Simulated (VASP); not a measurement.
Wanted: the native input for a VASP 6.6.1 run.

```
Task                   : single point
Functional             : PBE
Potentials or basis    : VASP PAW PBE potentials, release 64 (Sc_sv, As)
Cutoff                 : 500 eV
k mesh                 : 3 × 3 × 3
Occupations            : gaussian, width 0.2 eV
Spin                   : no spin polarisation
Dipole correction      : no
Further INCAR settings : ALGO = Normal; EDIFF = 1e-06; NBANDS = 38
```

The structure of Sc4As3 lies in POSCAR:

```
Sc4As3
1.0
    5.3922518106      0.0000000000      0.0000000000
    0.0000000000      5.3922518106      0.0000000000
    0.0000000000      0.0000000000      5.3922518106
Sc As
4 3
Direct
    0.5000000000      0.5000000000      0.5000000000
    0.5000000000      0.0000000000      0.0000000000
    0.0000000000      0.5000000000      0.0000000000
    0.0000000000      0.0000000000      0.5000000000
    0.5000000000      0.5000000000      0.0000000000
    0.0000000000      0.5000000000      0.5000000000
    0.5000000000      0.0000000000      0.5000000000
```

The cell was generated, and may not be a known phase.

One way to write it, as run:

INCAR

```
SYSTEM = Sc4As3
PREC = Accurate
ENCUT = 500
EDIFF = 1E-6
ISMEAR = 0
SIGMA = 0.2
LREAL = .False.
LASPH = .True.
NELM = 120
ALGO = Normal
ISIF = 2
LWAVE = .False.
LCHARG = .False.
GGA = PE
NBANDS = 38
GGA_COMPAT = .False.
```

KPOINTS

```
Automatic mesh
0
Gamma
  3 3 3
  0 0 0
```

Potentials or basis: VASP PAW PBE potentials, release 64 (Sc_sv, As).

Command:

```bash
$ cat potpaw_PBE.64/Sc_sv/POTCAR potpaw_PBE.64/As/POTCAR > POTCAR
$ mpirun -np 1 vasp_std > vasp.out
```

It gave:

```json
{"Pressure": "0.5 GPa", "Band gap on the k mesh": "zero (an odd number of electrons rules out a gap without spin polarisation)"}
```

Caveat: the k points lie up to 0.39 Å⁻¹ apart, too coarse for converged energies and pressures of a metal; an odd number of electrons without spin polarisation forces a metal; a magnetic or distorted state may lie lower.

Run time: 43 s on 1 thread of Intel(R) Xeon(R) Processor (Emerald Rapids) (shared host), peak memory 0.24 GiB.
